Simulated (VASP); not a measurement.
A run of VASP 6.6.1 is set up as follows.

The input POSCAR:

```
AlN
1.0
    0.0000000000      2.1839935600      2.1839935600
    2.1839935600      0.0000000000      2.1839935600
    2.1839935600      2.1839935600      0.0000000000
Al N
1 1
Direct
    0.0000000000      0.0000000000      0.0000000000
    0.7500000000      0.7500000000      0.7500000000
```

The input INCAR.step1:

```
SYSTEM = AlN
  PREC = Accurate
  ENCUT = 660
  ISMEAR = 0
  SIGMA = 0.01
  LREAL = .FALSE.
  LASPH = .TRUE.
  NELM = 120
  NBANDS = 11
  GGA = PE
  ALGO = Normal
  EDIFF = 1E-5
  LWAVE = .TRUE.
  LCHARG = .FALSE.
  GGA_COMPAT = .FALSE.
```

File INCAR.step2:

```
SYSTEM = AlN
  PREC = Accurate
  ENCUT = 660
  EDIFF = 1E-6
  ISMEAR = 0
  SIGMA = 0.01
  LREAL = .FALSE.
  LASPH = .TRUE.
  NELM = 120
  ALGO = Normal
  ISIF = 2
  LWAVE = .FALSE.
  LCHARG = .FALSE.
  METAGGA = R2SCAN
  LMIXTAU = .TRUE.
  IVDW = 12
  VDW_S6 = 1.0
  VDW_S8 = 0.78981345
  VDW_A1 = 0.49484001
  VDW_A2 = 5.73083694
  NBANDS = 11
  ISTART = 1
  GGA_COMPAT = .FALSE.
```

The input KPOINTS:

```
Automatic mesh
0
G
  8 8 8
  0 0 0
```

Potentials or basis: VASP PAW PBE potentials, release 64 (Al, N).

Launch:

```bash
$ cat potpaw_PBE.64/Al/POTCAR potpaw_PBE.64/N/POTCAR > POTCAR
$ cp INCAR.step1 INCAR
$ mpirun -np 1 vasp_std > vasp.out
$ cp INCAR.step2 INCAR
$ mpirun -np 1 vasp_std > vasp.out
```

(1) Estimate the band gap on the k mesh.

(2) Estimate the pressure.

(3) Estimate the dispersion energy per atom.

## Answers

(1) 3.93 eV (least direct gap 4.89 eV).

(2) -2.1 GPa.

(3) -0.127 eV.

Caveat: the PAW data sets were made with another functional, which shifts forces and pressure a little.

The r2SCAN+D3(BJ) single point behind this (2 atoms in its input) needed 41 s of wall time on one MPI rank of Intel Xeon 8481C. The host was shared with other jobs.
